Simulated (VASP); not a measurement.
# Cd3SeS2 (P-3m1) in VASP: single point with PBE

Aim: the single point of Cd3SeS2 with PBE.

All numbers are computed with VASP 6.6.1; they aren't measurements. Logs are shortened: lines on timing, memory, paths and dates and some standing lists are left out, and cuts for length are marked.

### Step 1. The cell of the first run

Symmetry: P-3m1, No. 164, trigonal system. Conventional cell: a = 5.327 Å, b = 5.327 Å, c = 5.302 Å, α = 90.00°, β = 90.00°, γ = 120.00°. Cd (site symmetry 3m) has 2 S at 2.65 to 2.66 Å and 3 Se at 3.08 Å and 3 Cd at 3.08 Å within 3.5 Å. Within 3.5 Å of Cd (site symmetry -3m) lie 2 Se at 2.65 Å and 6 S at 3.08 Å. Se (site symmetry -3m) has 8 Cd at 2.65 to 3.08 Å within 3.5 Å. Within 3.5 Å of S (site symmetry 3m) lie 5 Cd at 2.65 to 3.08 Å and 3 S at 3.08 Å.

The cell was generated, and may not be a known phase.

### Step 2. Single point, PBE

Input file INCAR:

```
ALGO = Normal
EDIFF = 1E-6
ENCUT = 500
GGA = PE
GGA_COMPAT = False
ISIF = 2
ISMEAR = 0
LASPH = True
LCHARG = True
LELF = True
LREAL = False
LVHAR = True
LWAVE = False
NBANDS = 36
NELM = 120
PREC = Accurate
SIGMA = 0.15
```

Input file KPOINTS:

```
k-points
0
Gamma
  3 3 2
```

Input file POSCAR:

```
Cd3SeS2
1.0
    5.3271190169      0.0000000000      0.0000000000
   -2.6635595084      4.6134203976      0.0000000000
    0.0000000000      0.0000000000      5.3024387669
Cd Se S
3 1 2
Direct
    0.3333333333      0.6666666667      0.5037779355
    0.6666666667      0.3333333333      0.4962220645
    0.0000000000      0.0000000000      0.0000000000
    0.0000000000      0.0000000000      0.5000000000
    0.3333333333      0.6666666667      0.0027895693
    0.6666666667      0.3333333333      0.9972104307
```

Potentials or basis: VASP PAW PBE potentials, release 64 (Cd, Se, S).

Command:

```console
$ cat potpaw_PBE.64/Cd/POTCAR potpaw_PBE.64/Se/POTCAR potpaw_PBE.64/S/POTCAR > POTCAR
$ mpirun -np 1 vasp_std > vasp.out
```

OUTCAR:

```text
EDIFF = 1E-6
   ENCUT = 500
   GGA = PE
   ISIF = 2
   ISMEAR = 0
   LASPH = True
   LREAL = False
   NELM = 120
   PREC = Accurate

 ion  position               nearest neighbor table
   1  0.333  0.667  0.504-   5 2.65   5 2.66   4 3.08   4 3.08   4 3.08   2 3.08   2 3.08   2 3.08

   2  0.667  0.333  0.496-   6 2.65   6 2.66   4 3.08   4 3.08   4 3.08   1 3.08   1 3.08   1 3.08

   3  0.000  0.000  0.000-   4 2.65   4 2.65   6 3.08   5 3.08   5 3.08   6 3.08   6 3.08   5 3.08

   4  0.000  0.000  0.500-   3 2.65   3 2.65   1 3.08   2 3.08   1 3.08   2 3.08   2 3.08   1 3.08

   5  0.333  0.667  0.003-   1 2.65   1 2.66   3 3.08   3 3.08   3 3.08
   6  0.667  0.333  0.997-   2 2.65   2 2.66   3 3.08   3 3.08   3 3.08

  LATTYP: Found a hexagonal cell.
 ALAT       =     5.3271190169
 C/A-ratio  =     0.9953670549

  Lattice vectors:

 A1 = (   5.3271190169,   0.0000000000,   0.0000000000)
 A2 = (  -2.6635595084,   4.6134203976,   0.0000000000)
 A3 = (   0.0000000000,   0.0000000000,   5.3024387669)

Analysis of symmetry for initial positions (statically):
=====================================================================
 Subroutine PRICEL returns:
 Original cell was already a primitive cell.

 Routine SETGRP: Setting up the symmetry group for a
 hexagonal supercell.

 Subroutine GETGRP returns: Found 12 space group operations
 (whereof 12 operations were pure point group operations)
 out of a pool of 24 trial point group operations.

The static configuration has the point symmetry D_3d.

Analysis of symmetry for dynamics (positions and initial velocities):
=====================================================================
 Subroutine PRICEL returns:
 Original cell was already a primitive cell.

 Routine SETGRP: Setting up the symmetry group for a
 hexagonal supercell.

 Subroutine GETGRP returns: Found 12 space group operations
 (whereof 12 operations were pure point group operations)
 out of a pool of 24 trial point group operations.

The dynamic configuration has the point symmetry D_3d.

 Subroutine INISYM returns: Found 12 space group operations
 (whereof 12 operations are pure point group operations),
 and found     1 'primitive' translations

----------------------------------------------------------------------------------------

                                     Primitive cell

  volume of cell :     130.3140

  direct lattice vectors                    reciprocal lattice vectors
     5.327119017  0.000000000  0.000000000     0.187718727  0.108379458  0.000000000
    -2.663559508  4.613420398  0.000000000     0.000000000  0.216758915  0.000000000
     0.000000000  0.000000000  5.302438767     0.000000000  0.000000000  0.188592465

  length of vectors
     5.327119017  5.327119017  5.302438767     0.216758915  0.216758915  0.188592465

  position of ions in fractional coordinates (direct lattice)
     0.333333333  0.666666667  0.503777935
     0.666666667  0.333333333  0.496222065
     0.000000000  0.000000000  0.000000000
     0.000000000  0.000000000  0.500000000
     0.333333333  0.666666667  0.002789569
     0.666666667  0.333333333  0.997210431

  ion indices of the primitive-cell ions
   primitive index   ion index
                 1           1
                 2           2
                 3           3
                 4           4
                 5           5
                 6           6

----------------------------------------------------------------------------------------

 KPOINTS: k-points

Automatic generation of k-mesh.
 Grid dimensions read from file:
 generate k-points for:    3    3    2

 Generating k-lattice:

  Cartesian coordinates                     Fractional coordinates (reciprocal lattice)
     0.062572909  0.036126486  0.000000000     0.333333333  0.000000000  0.000000000
     0.000000000  0.072252972  0.000000000     0.000000000  0.333333333  0.000000000
     0.000000000  0.000000000  0.094296233     0.000000000  0.000000000  0.500000000

  Length of vectors
     0.072252972  0.072252972  0.094296233

  Shift w.r.t. Gamma in fractional coordinates (k-lattice)
     0.000000000  0.000000000  0.000000000

 Subroutine IBZKPT returns following result:
 ===========================================

 Found      6 irreducible k-points:

 Following reciprocal coordinates:
            Coordinates               Weight
  0.000000  0.000000  0.000000      1.000000
  0.333333  0.000000  0.000000      6.000000
  0.333333  0.333333  0.000000      2.000000
  0.000000  0.000000  0.500000      1.000000
  0.333333  0.000000  0.500000      6.000000
  0.333333  0.333333  0.500000      2.000000
   k-points           NKPTS =      6   k-points in BZ     NKDIM =      6   number of bands    NBANDS=     36
   number of dos      NEDOS =    301   number of ions     NIONS =      6
   total plane-waves  NPLWV =  64000
   dimension x,y,z NGX =    40 NGY =   40 NGZ =   40
   dimension x,y,z NGXF=    80 NGYF=   80 NGZF=   80
   ions per type =               3   1   2
   NGX,Y,Z   is equivalent  to a cutoff of  12.48, 12.48, 12.54 a.u.
   NGXF,Y,Z  is equivalent  to a cutoff of  24.97, 24.97, 25.08 a.u.
 SYSTEM =  unknown system
   PREC   = accura    normal or accurate (medium, high low for compatibility)
   ISTART =      0    job   : 0-new  1-cont  2-samecut
   ICHARG =      2    charge: 1-file 2-atom 10-const
   ISPIN  =      1    spin polarized calculation?
   LNONCOLLINEAR =      F non collinear calculations
   LSORBIT =      F    spin-orbit coupling
   LASPH  =      T    aspherical Exc in radial PAW
   ENCUT  =  500.0 eV  36.75 Ry    6.06 a.u.   9.71  9.71  9.67*2*pi/ulx,y,z
   NELM   =    120;   NELMIN=  2; NELMDL= -5     # of ELM steps
   EDIFF  = 0.1E-05   stopping-criterion for ELM
   LREAL  =      F    real-space projection
   EDIFFG = 0.1E-04   stopping-criterion for IOM
   NSW    =      0    number of steps for IOM
   IBRION =     -1    ionic relax: 0-MD 1-quasi-New 2-CG
   NFREE  =      0    steps in history (QN), initial steepest desc. (CG)
   ISIF   =      2    stress and relaxation
   ISYM   =      2    0-nonsym 1-usesym 2-fastsym
   POTIM  = 0.5000    time-step for ionic-motion
   TEBEG  =    0.0;   TEEND  =   0.0 temperature during run
   PSTRESS=    0.0 pullay stress
   NELECT =      54.0000    total number of electrons
   NUPDOWN=      -1.0000    fix difference up-down
   EMIN   =  10.00;   EMAX   =-10.00  energy-range for DOS
   EFERMI =   0.00;   METHOD = LEGACY
   ISMEAR =     0;   SIGMA  =   0.15  broadening in eV -4-tet -1-fermi 0-gaus
   EFERMI_NEDOS =   21; number of points for ismear=-14 and -15
   IALGO  =     38    algorithm
   IMIX   =      4    mixing-type and parameters
     AMIX     =   0.40;   BMIX     =  1.00
     AMIX_MAG =   1.60;   BMIX_MAG =  1.00
  volume/ion in A,a.u.               =      21.72       146.57
  Fermi-wavevector in a.u.,A,eV,Ry     =   1.220513  2.306435 20.267944  1.489652
  Thomas-Fermi vector in A             =   2.355728
   LORBIT       =      0    0 simple, 1 ext, 2 COOP (PROOUT), +10 PAW based schemes
   GGA     = PE    functional components
   LHFCALC =     F    Hartree Fock is set to
   AEXX    =    0.0000 exact exchange contribution
   IVDW    =     0    specifies the selected vdW correction
   LEPSILON=     F    determine dielectric tensor
   LRPA    =     F    only Hartree local field effects (RPA)
 non-spin polarized calculation
 Gauss-broadening in eV      SIGMA  =   0.15
  energy-cutoff  :      500.00
  volume of cell :      130.31
 maximum number of plane-waves:      3343
 NGX is ok and might be reduce to    40

 number of electron      54.0000001 magnetization

 Free energy of the ion-electron system (eV)
  ---------------------------------------------------
  ext. energy  EPLUGINS =         0.00000000
  ---------------------------------------------------
  free energy    TOTEN  =       -14.86350201 eV

  energy without entropy =      -14.81239211  energy(sigma->0) =      -14.83794706

 E-fermi :   3.3257     XC(G=0): -10.2989

 val. band max:        3.3174791038   @ k =   0.3333   0.0000   0.5000
 cond. band min:       3.7898487659   @ k =   0.3333   0.3333   0.0000
 fundamental gap:      0.4723696621
 Fermi energy:         3.3256619937

 k-point     1 :       0.0000    0.0000    0.0000
  band No.  band energies     occupation
      1     -10.3735      2.00000
      2      -9.5474      2.00000
      3      -8.1636      2.00000
      4      -5.5387      2.00000
      5      -5.5387      2.00000
      6      -5.5050      2.00000
[... 28 lines left out ...]
     35      10.3415      0.00000
     36      10.3447      0.00000

 k-point     2 :       0.3333    0.0000    0.0000
  band No.  band energies     occupation
      1     -10.1557      2.00000
      2      -9.4016      2.00000
      3      -8.5860      2.00000
      4      -5.7554      2.00000
      5      -5.7432      2.00000
      6      -5.4993      2.00000
[... 28 lines left out ...]
     35       9.7585      0.00000
     36       9.8480      0.00000

 k-point     3 :       0.3333    0.3333    0.0000
  band No.  band energies     occupation
      1     -10.0608      2.00000
      2      -9.0474      2.00000
      3      -9.0474      2.00000
      4      -5.7384      2.00000
      5      -5.5919      2.00000
      6      -5.5919      2.00000
[... 28 lines left out ...]
     35      10.4494      0.00000
     36      10.4496      0.00000

 k-point     4 :       0.0000    0.0000    0.5000
  band No.  band energies     occupation
      1      -9.9450      2.00000
      2      -9.5699      2.00000
      3      -7.7700      2.00000
      4      -5.7512      2.00000
      5      -5.5443      2.00000
      6      -5.5443      2.00000
[... 28 lines left out ...]
     35       8.9941      0.00000
     36       9.5044      0.00000

 k-point     5 :       0.3333    0.0000    0.5000
  band No.  band energies     occupation
      1      -9.8583      2.00000
      2      -9.2228      2.00000
      3      -8.2668      2.00000
      4      -5.8345      2.00000
      5      -5.7510      2.00000
      6      -5.6706      2.00000
[... 28 lines left out ...]
     35       8.9779      0.00000
     36       9.7810      0.00000

 k-point     6 :       0.3333    0.3333    0.5000
  band No.  band energies     occupation
      1      -9.8217      2.00000
      2      -8.7614      2.00000
      3      -8.7614      2.00000
      4      -5.7227      2.00000
      5      -5.7227      2.00000
      6      -5.7050      2.00000
[... 28 lines left out ...]
     35       9.4546      0.00000
     36       9.4546      0.00000

------------------------ aborting loop because EDIFF is reached ----------------------------------------

  FORCE on cell =-STRESS in cart. coord.  units (eV):
  Direction    XX          YY          ZZ          XY          YZ          ZX
  --------------------------------------------------------------------------------------
  -------------------------------------------------------------------------------------
  Total        0.2891020      0.2891020      0.5709334      0.0000000      0.0000000     -0.0000000
  in kB        3.5544351      3.5544351      7.0194804      0.0000000      0.0000000     -0.0000000
  external PRESSURE =       4.7094502 kB  Pullay stress =       0.0000000 kB

 VOLUME and BASIS-vectors are now :
 -----------------------------------------------------------------------------
  energy-cutoff  :      500.00
  volume of cell :      130.31
      direct lattice vectors                 reciprocal lattice vectors
     5.327119017  0.000000000  0.000000000     0.187718727  0.108379458  0.000000000
    -2.663559508  4.613420398  0.000000000     0.000000000  0.216758915  0.000000000
     0.000000000  0.000000000  5.302438767     0.000000000  0.000000000  0.188592465

 POSITION                                       TOTAL-FORCE (eV/Angst)
 -----------------------------------------------------------------------------------
     -0.00000      3.07561      2.67125        -0.000000     -0.000000     -0.005429
      2.66356      1.53781      2.63119         0.000000      0.000000      0.005429
      0.00000      0.00000      0.00000        -0.000000      0.000000      0.000000
      0.00000      0.00000      2.65122        -0.000000      0.000000      0.000000
     -0.00000      3.07561      0.01479         0.000000      0.000000     -0.023410
      2.66356      1.53781      5.28765        -0.000000      0.000000      0.023410
 -----------------------------------------------------------------------------------
    total drift:                                0.000000     -0.000000      0.000000

  FREE ENERGIE OF THE ION-ELECTRON SYSTEM (eV)
  ---------------------------------------------------
  free  energy   TOTEN  =       -14.8635020120 eV

  energy  without entropy=      -14.8123921061  energy(sigma->0) =      -14.83794706
```

Wall time 32 s (1 thread of AMD EPYC (Zen 3), shared host); peak memory 0.21 GiB.

What came out:

* Free energy: -14.8635 eV
* Pressure: 0.5 GPa
* Largest force: 0.023 eV/Å
* Band gap on the k mesh: zero (bands 27 and 28 overlap by 1.26 eV)

Forces in eV/Å, atoms in the order of the input:
```
Cd   0.000  0.000 -0.005
Cd   0.000  0.000  0.005
Cd   0.000  0.000  0.000
Se   0.000  0.000  0.000
S    0.000  0.000 -0.023
S    0.000  0.000  0.023
```

Caveat: the k points lie up to 0.59 Å⁻¹ apart, too coarse for converged energies and pressures of a metal.

The gap in the log of VASP goes by the Fermi energy; the results here count the filled bands.